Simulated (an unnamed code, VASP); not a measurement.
# Two plane-wave programs on C

```xyz
2
Lattice="2.4562 0.0000 0.0000 -1.2281 2.1271 0.0000 0.0000 0.0000 8.5238" Properties=species:S:1:pos:R:3 pbc="T T T"
C     0.0000    1.4181    0.0000
C     1.2281    0.7090    0.0000
```

Alike in both runs: task relaxation of cell and atoms; functional PBE; k mesh 21 × 21 × 6; occupations gaussian, width 0.1 eV; no spin polarisation.

```csv
,VASP,unnamed code
version,VASP 6.6.1,unnamed code
potentials or method,"VASP PAW PBE potentials, release 64 (C), cutoff 600 eV","scalar-relativistic, plane waves, PAW"
valence electrons in the cell,8,8
```

VASP gave:

```
gap on the k mesh at the Fermi level, each at its own relaxed structure (eV) : none
relaxed volume (Å³/atom)                                                     : 11.72
relaxed length of the cell vector where the two differ most in proportion (Å)              : 4.449
```

Q: Estimate the unnamed code's values.

A: gap on the k mesh at the Fermi level, each at its own relaxed structure (eV): none; relaxed volume (Å³/atom): 22.45; relaxed length of the cell vector where the two differ most in proportion (Å): 8.522.

A gap of «none» marks a metal or a gap that the smearing closes. One of these differences is far larger than is usual between the two programs; its cause wasn't traced. The unnamed code's warnings: xc potential rough in thin density.

Noted on VASP's run: the volume moved by over 15 %.

Run times:

- unnamed code: 17 s of wall time on 1 thread of an Arm Neoverse V2, started by `dft run input.yaml --threads 1 --pin off --max-ram 3072MiB --backend cpu --events-out ev --progress --plain --runs-dir out`.

Each run was timed once on a shared host, so it is rough. The unnamed code's time covers its whole relaxation, of 4 steps. The unnamed code was a development build. These times show the scale of the cost.
